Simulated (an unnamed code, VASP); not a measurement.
# SiGeH2: VASP beside the unnamed code

```
Si Ge H
1.0
     3.93426    0.00000    0.00000
    -1.96713    3.40716    0.00000
     0.00000    0.00000   31.10520
Si Ge H
1 1 2
Direct
  0.33333 0.66667 0.33265
  0.66667 0.33333 0.30942
  0.33333 0.66667 0.38057
  0.66667 0.33333 0.26011
```

Alike in both runs: task single point; functional r2SCAN0; k mesh 6 × 6 × 1; no spin polarisation.

```csv
,VASP,unnamed code
version,VASP 6.6.1,unnamed code
potentials or method,"VASP PAW PBE potentials, release 64 (Si, Ge_d, H)","plane waves, PAW"
plane-wave cutoff (eV),450,500
occupations,"gaussian, width 0.01 eV",fixed
valence electrons in the cell,20,20
```

VASP gave:

```
gap on the k mesh at the Fermi level (eV) : 3.54
rms of the force components (eV/Å)        : 0.051
```

Problem. Estimate the unnamed code's values.

Solution. gap on the k mesh at the Fermi level (eV): 3.51; rms of the force components (eV/Å): 0.044.

VASP's potentials were made for PBE, not for r2SCAN0. Atom by atom the forces differ by 0.013 eV/Å (rms over components). The unnamed code's warnings: stress exchange threshold loose, stress scf threshold loose, xc potential rough in thin density.

How long it took:

- unnamed code: 116 s of wall time on 4 threads of an Arm Neoverse V1, started by `dft run input.yaml --threads 4 --pin off --max-ram 5529MiB --backend cpu --events-out ev --progress --plain --runs-dir out`.

Each time is that of a single run on a shared host, so it is rough. A time includes anything else that the run computed. The unnamed code was a development build.
